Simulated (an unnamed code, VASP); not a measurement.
Ba in VASP and in the unnamed code

Contents of INCAR:

```
SYSTEM = Ba
ALGO = Normal ; EDIFF = 1E-6
ENCUT = 520 ; GGA = PS
ISIF = 2 ; ISMEAR = -1
LASPH = .True. ; LCHARG = .False.
LREAL = .False. ; LWAVE = .False.
NBANDS = 17 ; NELM = 80
PREC = Accurate ; SIGMA = 0.05
```

File KPOINTS:

```
k-points
0
Gamma
  9 9 9
  0 0 0
```

Contents of POSCAR:

```
Ba
1.0
    0.0000000000      3.2577504733      3.2577504733
    3.2577504733      0.0000000000      3.2577504733
    3.2577504733      3.2577504733      0.0000000000
Ba
2
Direct
   -0.1250000000     -0.1250000000     -0.1250000000
    0.1250000000      0.1250000000      0.1250000000
```

Input for the unnamed code:

```yaml
crystal:
  lattice:
    - [0.0, 3.2577504733, 3.2577504733]
    - [3.2577504733, 0.0, 3.2577504733]
    - [3.2577504733, 3.2577504733, 0.0]
  atoms:
    - { symbol: Ba, position: [-0.125, -0.125, -0.125] }
    - { symbol: Ba, position: [0.125, 0.125, 0.125] }
kpoints:
  mp_grid: { grid: [9, 9, 9] }
scf:
  occupations: { method: fermi_dirac, width: 0.05 }
hamiltonian:
  xc: pbesol
  pseudopotentials: { kind: paw }
output:
  forces: true
  stress: true
  eigenvalues: true
  populations: true
  write_density: true
  write_potential: true
  elf: true
  volumetric_format: npy
```

Change from the starting cell: volume scaled by 0.68, PAW files.

Alike in both runs: task single point; functional PBEsol; k mesh 9 × 9 × 9; occupations fermi-dirac, width 0.05 eV; no spin polarisation.

```csv
,VASP,unnamed code
version,VASP 6.6.1,unnamed code
potentials or method,"VASP PAW PBE potentials, release 64 (Ba_sv)","PAW with the unnamed code's default frozen-core files, scalar-relativistic"
plane-wave cutoff (eV),520,420
valence electrons in the cell,20,20
```

|  | VASP | unnamed code | unnamed code less VASP |
| --- | --- | --- | --- |
| pressure (GPa) | 22.0 | 18.3 | -3.78 |

VASP's potentials were made for PBE, not for PBEsol.

Spin-orbit coupling is off throughout.

Run times:

|  | VASP | unnamed code |
| --- | --- | --- |
| wall time | not given | 3.5 s |
| run on | 1 core | 1 thread |
| processor | Intel Xeon Platinum 8259CL (Skylake/Cascade Lake) | Arm Neoverse V1 |
| launch command | `mpirun -np 1 vasp_std > vasp.out` | `dft run input.yaml --threads 1 --pin off --max-ram 2048MiB --backend cpu --events-out ev --progress --plain --runs-dir out` |

Each time is that of a single run on a shared host, so it is rough. A run may also have computed things that aren't shown. The unnamed code was a development build.
